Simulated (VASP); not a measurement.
Input of a VASP 6.6.1 run:

Contents of INCAR:

```
ALGO     = Normal         # electronic algorithm
EDIFF    = 1E-6           # SCF threshold, eV
ENCUT    = 500            # plane-wave cutoff, eV
GGA      = PS             # functional
GGA_COMPAT= False        
ISIF     = 2              # what is computed and relaxed
ISMEAR   = -1             # smearing method
LASPH    = True           # aspherical terms in the spheres
LCHARG   = False          # write CHGCAR
LREAL    = False          # projectors in reciprocal space
LWAVE    = False          # write WAVECAR
NBANDS   = 15             # bands
NELM     = 120            # most SCF steps
PREC     = Accurate       # precision mode
SIGMA    = 0.05           # smearing width, eV
```

The input KPOINTS:

```
k-points
0
Gamma
  6 6 6
```

POSCAR

```
CsBr
1.0
    4.3256222200      0.0000000000      0.0000000000
    0.0000000000      4.3256222200      0.0000000000
    0.0000000000      0.0000000000      4.3256222200
Cs Br
1 1
Direct
    0.0135410000     -0.0027520000      0.0011840000
    0.5073350000      0.4997890000      0.4971940000
```

Potentials or basis: VASP PAW PBE potentials, release 64 (Cs_sv, Br).

The run is started by

```sh
$ cat potpaw_PBE.64/Cs_sv/POTCAR potpaw_PBE.64/Br/POTCAR > POTCAR
$ mpirun -np 1 vasp_std > vasp.out
```

Problem. Predict the band gap on the k mesh.

Solution. 4.22 eV (least direct gap 4.23 eV).

Problem. Estimate the pressure.

Solution. -0.7 GPa.

Problem. Estimate the largest force.

Solution. 0.020 eV/Å.

Forces on the atoms (eV/Å):
```
Cs  -0.016  0.007 -0.010
Br   0.016 -0.007  0.010
```

Caveat: the cell differs from its parent crystal (atoms moved at random); the PAW data sets were made with another functional, which shifts forces and pressure a little; spin-orbit coupling is left out, which moves the levels of the heavy elements.

Cost: the PBEsol single point behind this (2 atoms in its input) took 35 s on one MPI rank of Intel Xeon 6975P-C (Granite Rapids). The host was shared with other jobs, which can slow a run.
